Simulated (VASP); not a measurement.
**CdTe: single point with r2SCAN**

The system is CdTe.

```
Cd Te
1.0
    -0.07937    3.27990    3.27990
     3.27990   -0.07937    3.27990
     3.20053    3.20053    0.00000
Cd Te
1 1
Direct
  0.99523 0.99523 0.00477
  0.25477 0.25477 0.24523
```

This cell differs from its parent crystal: shear xy strain -4.8%.

```yaml
Program: VASP 6.6.1
Task: single point
Functional: r2SCAN
Potentials_or_basis: VASP PAW PBE potentials, release 64 (Cd, Te)
Cutoff: 520 eV
k_mesh: 6 × 6 × 6
Occupations: gaussian, width 0.01 eV
Spin: no spin polarisation
Dipole_correction: no
Further_INCAR_settings: ALGO = Normal; EDIFF = 1e-06; NBANDS = 16
```

- Pressure: 0.1 GPa
- Band gap on the k mesh: 1.01 eV

Stress tensor (GPa, compression positive):
```
0.09 0.97 0.00
0.97 0.09 0.00
0.00 0.00 0.06
```

Levels at points of the mesh, in eV from the valence-band top:
| k point | band 7 | band 8 | band 9 | band 10 | band 11 | band 12 |
| --- | --- | --- | --- | --- | --- | --- |
| (0.00, 0.00, 0.00) | -0.25 | -0.15 | 0.00 | 1.01 | 4.72 | 4.96 |
| (0.50, 0.00, 0.00) | -4.47 | -0.87 | -0.71 | 2.23 | 5.56 | 5.61 |
| (0.50, 0.50, 0.00) | -4.31 | -2.11 | -1.71 | 2.50 | 3.19 | 9.13 |
| (0.00, 0.00, 0.50) | -4.37 | -1.00 | -0.87 | 1.89 | 5.35 | 5.38 |
| (0.50, 0.00, 0.50) | -4.30 | -1.91 | -1.91 | 2.82 | 2.86 | 8.85 |

Run time: 3.1 min on 1 thread of Intel Xeon 8259CL (shared host), peak memory 0.25 GiB.

Caveat: the cell differs from its parent crystal (shear xy strain -4.8%); the PAW data sets were made with another functional, which shifts forces and pressure a little; spin-orbit coupling is left out, which moves the levels of the heavy elements.
